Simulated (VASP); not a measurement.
Ir, 1 atom in the cell. The structure is cubic, space group Fm-3m (No. 225). Conventional cell: a = 3.831 Å, b = 3.831 Å, c = 3.831 Å, α = 90.00°, β = 90.00°, γ = 90.00°. Ir (site symmetry m-3m) has 12 Ir at 2.71 Å within 3.6 Å. 

| Property | Result |
| --- | --- |
| Program | VASP 6.6.1 |
| Task | relaxation of cell and atoms |
| Functional | PBEsol |
| Potentials or basis | VASP PAW PBE potentials, release 64 (Ir) |
| Cutoff | 600 eV |
| k mesh | 11 × 11 × 11 |
| Occupations | fermi-dirac, width 0.05 eV |
| Spin | no spin polarisation |
| Dipole correction | no |
| Further INCAR settings | ALGO = Normal; EDIFF = 1e-07; IBRION = 2; EDIFFG = -0.01; NSW = 80; ISIF = 3 |

Potentials or basis: VASP PAW PBE potentials, release 64 (Ir).

The run is started by

```bash
$ cat potpaw_PBE.64/Ir/POTCAR > POTCAR
$ mpirun -np 1 vasp_std > vasp.out
```

Hardware: 1 thread of Intel(R) Xeon(R) Platinum 8375C CPU @ 2.90GHz (Ice Lake) (shared host).

Task: Estimate the wall time of this run.

Result: Wall time 21 s on 1 thread of Intel(R) Xeon(R) Platinum 8375C CPU @ 2.90GHz (Ice Lake) (shared host), peak memory 0.15 GiB. Counts: scf iterations 26, k points 56, ion steps 3.
